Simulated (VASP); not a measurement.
Be16CO, 18 atoms in the cell. The cell holds a slab with vacuum, 18 atoms: a = 4.525 Å, b = 4.525 Å, c = 23.476 Å, α = 90.00°, β = 90.00°, γ = 120.00°. 

* Program: VASP 6.6.1
* Task: single point
* Functional: PBE
* Potentials or basis: VASP PAW PBE potentials, release 64 (Be, C_h, O_h)
* Cutoff: 1000 eV
* k mesh: 6 × 6 × 1
* Occupations: gaussian, width 0.1 eV
* Spin: no spin polarisation
* Dipole correction: yes
* Further INCAR settings: LREAL = Auto; ALGO = Normal; EDIFF = 1e-06; NBANDS = 36; NELMDL = -8

Potentials or basis: VASP PAW PBE potentials, release 64 (Be, C_h, O_h).

Command:

```console
$ cat potpaw_PBE.64/Be/POTCAR potpaw_PBE.64/C_h/POTCAR potpaw_PBE.64/O_h/POTCAR > POTCAR
$ mpirun -np 1 vasp_std > vasp.out
```

Hardware: 1 thread of Intel(R) Xeon(R) Platinum 8559C (Emerald Rapids), with other jobs on the host.

**Question.** Estimate the wall time of this run.

**Answer.** It took 24 min on 1 thread of Intel(R) Xeon(R) Platinum 8559C (Emerald Rapids), with other jobs on the host, peak memory 1.2 GiB. Counts: scf iterations 29, k points 13.
